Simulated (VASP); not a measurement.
A run of VASP 6.6.1 is set up as follows.

The input INCAR:

```
  PREC = Accurate
  ENCUT = 400
  EDIFF = 1E-6
  ISMEAR = 0
  SIGMA = 0.02
  LREAL = False
  LASPH = True
  NELM = 120
  ALGO = Normal
  ISIF = 2
  LWAVE = False
  LCHARG = False
  LDIPOL = True
  IDIPOL = 3
  DIPOL = 0.5 0.5 0.500
  GGA = PE
  IVDW = 12
  NBANDS = 12
  GGA_COMPAT = False
  NELMDL = -8
```

KPOINTS

```
Automatic mesh
0
Gamma
  9 9 1
```

Contents of POSCAR:

```
SbAs
1.0
    4.0150000000      0.0000000000      0.0000000000
   -2.0075000000      3.4770919962      0.0000000000
    0.0000000000      0.0000000000     28.0000000000
As Sb
1 1
Direct
    0.3333333333      0.6666666667      0.5348928571
    0.6666666667      0.3333333333      0.4651071429
```

Potentials or basis: VASP PAW PBE potentials, release 64 (As, Sb).

Command:

```console
$ cat potpaw_PBE.64/As/POTCAR potpaw_PBE.64/Sb/POTCAR > POTCAR
$ mpirun -np 1 vasp_std > vasp.out
```

Question: Predict the largest force.

Answer: 3.230 eV/Å.

Question: What does it give for the dispersion energy per atom?

Answer: -0.203 eV.

Forces in eV/Å, atoms in the order of the input:
```
As   0.000  0.000 -3.230
Sb   0.000  0.000  3.230
```

Timing: the PBE+D3(BJ) single point behind this (2 atoms in its input) took 98 s of wall time on one MPI rank of Intel Xeon (Emerald Rapids). The host was shared with other jobs, which can slow a run.
